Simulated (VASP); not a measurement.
Set up this calculation in VASP 6.6.1, as the native input.

```yaml
Task: single point
Functional: r2SCAN
Potentials_or_basis: VASP PAW PBE potentials, release 64 (Li_sv, Nb_sv, O)
Cutoff: 520 eV
k_mesh: 6 × 6 × 6
Occupations: gaussian, width 0.02 eV
Spin: no spin polarisation
Dipole_correction: no
Further_INCAR_settings: ALGO = Normal; EDIFF = 1e-06; NBANDS = 45
```

The system is LiNbO3.

```
CELL_PARAMETERS angstrom
2.64747 1.52852 4.63748
-2.64747 1.52852 4.63748
0.00000 -3.05703 4.63748
ATOMIC_POSITIONS crystal
Li 0.25000 0.25000 0.25000
Li 0.75000 0.75000 0.75000
Nb 0.00000 0.00000 0.00000
Nb 0.50000 0.50000 0.50000
O 0.13973 0.36027 0.75000
O 0.75000 0.13973 0.36027
O 0.36027 0.75000 0.13973
O 0.25000 0.86027 0.63973
O 0.86027 0.63973 0.25000
O 0.63973 0.25000 0.86027
```

The input as run:

POSCAR

```
LiNbO3
1.0
    2.6474684083      1.5285165982      4.6374779227
   -2.6474684083      1.5285165982      4.6374779227
    0.0000000000     -3.0570331964      4.6374779228
Li Nb O
2 2 6
Direct
    0.2500000000      0.2500000000      0.2500000000
    0.7500000000      0.7500000000      0.7500000000
    0.0000000000      0.0000000000      0.0000000000
    0.5000000000      0.5000000000      0.5000000000
    0.1397328024      0.3602671976      0.7500000000
    0.7500000000      0.1397328024      0.3602671976
    0.3602671976      0.7500000000      0.1397328024
    0.2500000000      0.8602671976      0.6397328024
    0.8602671976      0.6397328024      0.2500000000
    0.6397328024      0.2500000000      0.8602671976
```

INCAR.step1

```
SYSTEM = LiNbO3
ALGO = Normal
EDIFF = 1E-4
ENCUT = 520
GGA = PE
ISMEAR = 0
LASPH = .TRUE.
LCHARG = .FALSE.
LREAL = .FALSE.
LWAVE = .TRUE.
NBANDS = 45
NELM = 80
PREC = Accurate
SIGMA = 0.02
```

INCAR.step2

```
SYSTEM = LiNbO3
ALGO = Normal
EDIFF = 1E-6
ENCUT = 520
ISIF = 2
ISMEAR = 0
ISTART = 1
LASPH = .TRUE.
LCHARG = .TRUE.
LELF = .TRUE.
LMIXTAU = .TRUE.
LREAL = .FALSE.
LVHAR = .TRUE.
LWAVE = .FALSE.
METAGGA = R2SCAN
NBANDS = 45
NELM = 80
PREC = Accurate
SIGMA = 0.02
```

KPOINTS

```
k-points
0
G
  6 6 6
  0 0 0
```

Potentials or basis: VASP PAW PBE potentials, release 64 (Li_sv, Nb_sv, O).

Command:

```bash
$ cat potpaw_PBE.64/Li_sv/POTCAR potpaw_PBE.64/Nb_sv/POTCAR potpaw_PBE.64/O/POTCAR > POTCAR
$ cp INCAR.step1 INCAR
$ mpirun -np 1 vasp_std > vasp.out
$ cp INCAR.step2 INCAR
$ mpirun -np 1 vasp_std > vasp.out
```

Results of the run:

* Largest force: 0.009 eV/Å
* Band gap on the k mesh: 2.76 eV (least direct gap 2.91 eV)

Caveat: the PAW data sets were made with another functional, which shifts forces and pressure a little.

It took 13 min on 1 thread of AMD EPYC 9R14 (Zen 4), on a shared host, peak memory 0.33 GiB.
